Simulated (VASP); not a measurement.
The system is MoS.

```xyz
2
Lattice="3.0056 0.0000 0.0000 0.0000 3.0056 0.0000 0.0000 0.0000 3.0056" Properties=species:S:1:pos:R:3 pbc="T T T"
Mo    0.0000    0.0000    0.0000
S     1.5028    1.5028    1.5028
```

Base run:

```yaml
Program: VASP 6.6.1
Functional: PBE
Potentials_or_basis: VASP PAW PBE potentials, release 64 (Mo_sv, S)
Cutoff: 520 eV
k_mesh: 14 × 14 × 14
Occupations: gaussian, width 0.1 eV
Spin: collinear spin
Starting_moments: "[3.5, 0.0] μB"
```

Its results: band gap on the k mesh zero (filled and empty bands overlap); pressure 0.2 GPa; net moment 0.00 μB per cell.

**Question.** The run is repeated on the same cell with these changes: functional from PBE to r2SCAN; further incar settings from ALGO = Normal; EDIFF = 1e-06; NBANDS = 21 to ALGO = Normal; EDIFF = 1e-07; NBANDS = 21. What comes out?

**Answer.** Band gap on the k mesh zero (filled and empty bands overlap); pressure -1.0 GPa; net moment 0.00 μB per cell.

Caveats: the PAW data sets were made with another functional, which shifts forces and pressure a little (at least some runs).

Wall-clock times with 2 atoms in the input: PBE single point, 33 s; r2SCAN single point, 2 min. They ran on one MPI rank of Intel Xeon 6975P-C (Granite Rapids). Launch command: `mpirun -np 1 vasp_std > vasp.out`. The times give a sense of scale, and aren't a controlled comparison. The hosts were shared with other jobs, which can slow a run.
